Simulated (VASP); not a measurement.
Wanted: the native input for a VASP 6.6.1 run.

| Item | Value |
| --- | --- |
| Task | single point |
| Functional | PBE |
| Dispersion | D3(BJ) |
| Potentials or basis | VASP PAW PBE potentials, release 64 (As_d, H) |
| Cutoff | 400 eV |
| k mesh | 3 × 2 × 1 |
| Occupations | gaussian, width 0.05 eV |
| Spin | no spin polarisation |
| Dipole correction | yes |
| Further INCAR settings | ALGO = Normal; EDIFF = 1e-06; NBANDS = 17; NELMDL = -8 |

The structure of AsH3 lies in POSCAR:

```
AsH3
1.0
    5.8226178753      0.0000000000      0.0000000000
    0.0000000000      7.6192383072      0.0000000000
    0.0000000000      0.0000000000     30.0673671956
As H
1 3
Direct
    0.7090715281      0.0833868290      0.6163380374
    0.7141756829     -0.0533788101      0.6537412358
    0.8354406297      0.2184629594      0.6448406832
    0.4743645480      0.1516535500      0.6311395917
```

One way to write it, as run:

INCAR

```
  ALGO = Normal
  DIPOL = 0.5 0.5 0.637
  EDIFF = 1E-6
  ENCUT = 400
  GGA = PE
  GGA_COMPAT = F
  IDIPOL = 3
  ISIF = 2
  ISMEAR = 0
  IVDW = 12
  LASPH = T
  LCHARG = F
  LDIPOL = T
  LREAL = F
  LWAVE = F
  NBANDS = 17
  NELM = 120
  NELMDL = -8
  PREC = Accurate
  SIGMA = 0.05
```

KPOINTS

```
k-points
0
Gamma
  3 2 1
```

Potentials or basis: VASP PAW PBE potentials, release 64 (As_d, H).

Command:

```sh
$ cat potpaw_PBE.64/As_d/POTCAR potpaw_PBE.64/H/POTCAR > POTCAR
$ mpirun -np 1 vasp_std > vasp.out
```

Results of the run:

```json
{
  "Largest force": "0.197 eV/Å",
  "Gap between the frontier levels": "5.30 eV (least direct gap 5.32 eV)",
  "Dispersion energy per atom": "-0.013 eV"
}
```

Run time: 2.2 min on 1 thread of AMD EPYC 7R43 64-Core Processor (Zen 3), on a shared host, peak memory 0.72 GiB.
